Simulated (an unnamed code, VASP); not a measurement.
This is a calculation of TaV for VASP 6.6.1.

Contents of INCAR:

```
SYSTEM = TaV
PREC     = Accurate       ! precision mode
ENCUT    = 600            ! plane-wave cutoff, eV
EDIFF    = 1E-7           ! SCF threshold, eV
ISMEAR   = -1             ! smearing method
SIGMA    = 0.05           ! smearing width, eV
LREAL    = .False.        ! projectors in reciprocal space
LASPH    = .True.         ! aspherical terms in the spheres
NELM     = 150            ! most SCF steps
ALGO     = Normal         ! electronic algorithm
ISIF     = 3              ! what is computed and relaxed
LWAVE    = .False.        ! write WAVECAR
LCHARG   = .False.        ! write CHGCAR
ISPIN    = 2              ! spin polarisation
MAGMOM   = 0 2            ! initial moments
LORBIT   = 11             ! projections on sites
LMAXMIX  = 4              ! l up to which the mixer works
GGA      = RE             ! functional
IBRION   = 2              ! ionic algorithm
NSW      = 80             ! ionic steps
EDIFFG   = -0.01          ! ionic threshold
```

Contents of KPOINTS:

```
Automatic mesh
0
Gamma
  7 7 5
  0 0 0
```

Contents of POSCAR:

```
TaV
1.0
    1.6067000000     -2.3077750000      0.0000000000
    1.6067000000      2.3077750000      0.0000000000
    0.0000000000      0.0000000000      4.3413610000
Ta V
1 1
Direct
    0.0000000000      0.0000000000      0.0000000000
    0.5000000000      0.5000000000      0.5000000000
```

Potentials or basis: VASP PAW PBE potentials, release 64 (Ta_pv, V_sv).

Command:

```console
$ cat potpaw_PBE.64/Ta_pv/POTCAR potpaw_PBE.64/V_sv/POTCAR > POTCAR
$ mpirun -np 1 vasp_std > vasp.out
```

Problem. Set up the same calculation for the unnamed code. Potentials there: all-electron LAPW, scalar-relativistic.

Solution. As run (the cutoff follows the program's own potentials):

input.yaml

```yaml
crystal:
  lattice:
    - [1.6067, -2.307775, 0.0]
    - [1.6067, 2.307775, 0.0]
    - [0.0, 0.0, 4.341361]
  atoms:
    - { symbol: Ta, position: [0.0, 0.0, 0.0] }
    - { symbol: V, position: [0.5, 0.5, 0.5], spin: 2.0 }
kpoints:
  mp_grid: { grid: [7, 7, 5] }
scf:
  occupations: { method: fermi_dirac, width: 0.05 }
hamiltonian:
  xc: revpbe
  pseudopotentials: { kind: all_electron, lapw: { basis_error: 0.001 } }
magnetization:
  spin_polarized: true
output:
  forces: true
  stress: true
relax:
  f_tol: 0.01
  max_steps: 60
  cell: {}
```

Potentials or basis: all-electron LAPW, scalar-relativistic.

The run is started by

```sh
$ dft run input.yaml --threads 2 --pin off --max-ram 6144MiB --backend cpu --events-out ev --progress --plain --runs-dir out
```

Both were run:

|  | VASP | unnamed code | unnamed code less VASP |
| --- | --- | --- | --- |
| net moment per atom (μB) | 0.27 | 0.27 | +0.001 |
| relaxed volume (Å³/atom) | 16.34 | 16.32 | -0.015 |
| relaxed length of the cell vector where the two differ most in proportion (Å) | 4.357 | 4.354 | -0.0032 |

VASP's potentials were made for PBE, not for revPBE. The unnamed code ran all-electron here, and VASP with PAW potentials.

Neither program's run includes spin-orbit coupling. Noted on the unnamed code's run: the k mesh is thin for a metal, which can move the energy by tens of meV per atom.

Time and hardware:

- unnamed code: 44 s of wall time on 2 threads of an Intel Xeon 6975P-C (Granite Rapids), started by `dft run input.yaml --threads 2 --pin off --max-ram 6144MiB --backend cpu --events-out ev --progress --plain --runs-dir out`.

Each time is that of a single run on a shared host, so it is rough. The unnamed code's time covers its whole relaxation, of 6 steps. The unnamed code was a development build. These times show the scale of the cost.
